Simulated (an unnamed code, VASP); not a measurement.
**One calculation of Sn7O16, two programs**

```
Sn O
1.0
    -4.76844    4.76844    0.00000
    -4.76844   -4.76844    0.00000
     4.76844    0.00000    6.42479
Sn O
7 16
Direct
  0.87351 0.37363 0.74729
  0.12533 0.62539 0.25093
  0.37706 0.87719 0.75447
  0.99809 0.99819 0.99658
  0.25249 0.25266 0.50541
  0.50242 0.50261 0.00514
  0.74824 0.74837 0.49681
  0.94117 0.12358 0.25100
  0.18132 0.37082 0.75167
  0.43024 0.61671 0.25090
  0.68062 0.86966 0.75036
  0.30942 0.12717 0.25097
  0.57004 0.38075 0.75164
  0.82039 0.63409 0.25092
  0.06942 0.88066 0.75039
  0.51355 0.19422 0.98624
  0.77435 0.45862 0.51526
  0.00183 0.69343 0.00060
  0.25259 0.94378 0.50124
  0.47269 0.79213 0.98634
  0.74062 0.05658 0.51530
  0.99845 0.30700 0.00058
  0.24832 0.55735 0.50126
```

Alike in both runs: functional PBEsol; k mesh 3 × 3 × 3; occupations gaussian, width 0.02 eV; collinear spin.

The unnamed code relaxed the structure, and its values are those at the end. VASP's run is a single point on that final structure, the one shown.

|  | VASP | unnamed code |
| --- | --- | --- |
| version | VASP 6.6.1 | unnamed code |
| potentials or method | VASP PAW PBE potentials, release 64 (Sn_d, O) | scalar-relativistic, plane waves, PAW |
| plane-wave cutoff (eV) | 520 | 420 |
| valence electrons in the cell | 194 | 194 |

```csv
,VASP,unnamed code,unnamed code less VASP
gap on the k mesh at the Fermi level (eV),none,none,-
rms of the force components (eV/Å),0.015,0.006,-0.0096
net moment per atom (μB),0.17,0.17,0.000
size of the moment on the site where the two differ most (μB),0.56,0.61,+0.046
```

VASP's potentials were made for PBE, not for PBEsol. Site moments also hang on the region over which each program counts them. A gap of «none» marks a metal or a gap that the smearing closes.

Time and hardware:

|  | unnamed code | VASP |
| --- | --- | --- |
| wall time | 5.3 min | not given |
| run on | 8 threads | 4 cores (one MPI rank each) |
| processor | Arm Neoverse V1 | Intel Xeon Platinum 8559C (Emerald Rapids) |
| launch command | `dft run input.yaml --threads 8 --pin off --max-ram 16384MiB --backend cpu --events-out ev --progress --plain --runs-dir out` | `mpirun -np 4 vasp_std > vasp.out` |

Each run was timed once on a host shared with other jobs, which can slow it. The unnamed code's time covers its whole relaxation, of 10 steps. The unnamed code was a development build. These times show the scale of the cost.
